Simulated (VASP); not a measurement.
**Bi: single point with PBE**

Bi:

```
Bi
1.0
     0.00000    2.57825    2.57825
     2.57825    0.00000    2.57825
     2.57825    2.57825    0.00000
Bi
1
Direct
  0.00000 0.00000 0.00000
```

This isn't the form of Bi at room conditions, which is rhombohedral.

```json
{
 "Program": "VASP 6.6.1",
 "Task": "single point",
 "Functional": "PBE",
 "Potentials or basis": "VASP PAW PBE potentials, release 64 (Bi_d)",
 "Cutoff": "500 eV",
 "k mesh": "6 × 6 × 6",
 "Occupations": "gaussian, width 0.05 eV",
 "Spin": "no spin polarisation",
 "Dipole correction": "no",
 "Further INCAR settings": "ALGO = Normal; EDIFF = 1e-06; NBANDS = 14"
}
```

```json
{"Pressure": "-3.7 GPa", "Band gap on the k mesh": "zero (an odd number of electrons rules out a gap without spin polarisation)"}
```

Levels at points of the mesh, in eV from the Fermi level:
```tsv
k point	band 5	band 6	band 7	band 8	band 9	band 10
(0.00, 0.00, 0.00)	-23.22	-13.20	4.11	4.11	4.11	7.56
(0.50, 0.00, 0.00)	-23.17	-10.82	-4.95	2.75	2.75	6.57
(0.50, 0.50, 0.00)	-23.15	-9.92	-4.23	0.13	0.13	3.78
```

Run time: 8.8 s on 1 thread of Intel Xeon 8481C (shared host), peak memory 0.15 GiB.

Caveat: the cell stands under tension; spin-orbit coupling is left out, which moves the levels of the heavy elements.
